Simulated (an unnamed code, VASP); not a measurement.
## Two plane-wave programs on BAs

```
B As
1.0
     0.03890    2.38293    2.38293
     2.38293    0.03890    2.38293
     2.38293    2.38293    0.03890
B As
1 1
Direct
  0.00071 0.00071 0.00071
  0.24929 0.24929 0.24929
```

Change from the starting cell: epitaxial_111 strain -2.0%.

Alike in both runs: task single point; functional HSE06; k mesh 6 × 6 × 6; no spin polarisation.

```csv
,VASP,unnamed code
version,VASP 6.6.1,unnamed code
potentials or method,"VASP PAW PBE potentials, release 64 (B, As)","plane waves, PAW"
plane-wave cutoff (eV),520,420
occupations,"gaussian, width 0.01 eV",fixed
valence electrons in the cell,8,18
```

```tsv
	VASP	unnamed code	unnamed code less VASP
gap on the k mesh at the Fermi level (eV)	1.82	1.81	-0.008
pressure (GPa)	4.4	4.5	+0.07
traceless stress, the component that is largest in VASP (GPa)	-2.79	-2.79	+0.004
rms of the force components (eV/Å)	0.005	0.005	-0.0006
```

Atom by atom the forces differ by 0.001 eV/Å (rms over components). VASP's potentials hold 8 valence electrons a cell and the unnamed code's 18, so a difference there can come from the potentials and not from the codes. The unnamed code's warnings: stress exchange threshold loose, stress scf threshold loose.

How long it took:

- unnamed code: 24 s of wall time on 1 NVIDIA H100 GPU, with 2 threads of an AMD EPYC 7R13 (Zen 3).

Each run was timed once on a shared host, so it is rough. A time includes anything else that the run computed. The unnamed code was a development build. These times show the scale of the cost.
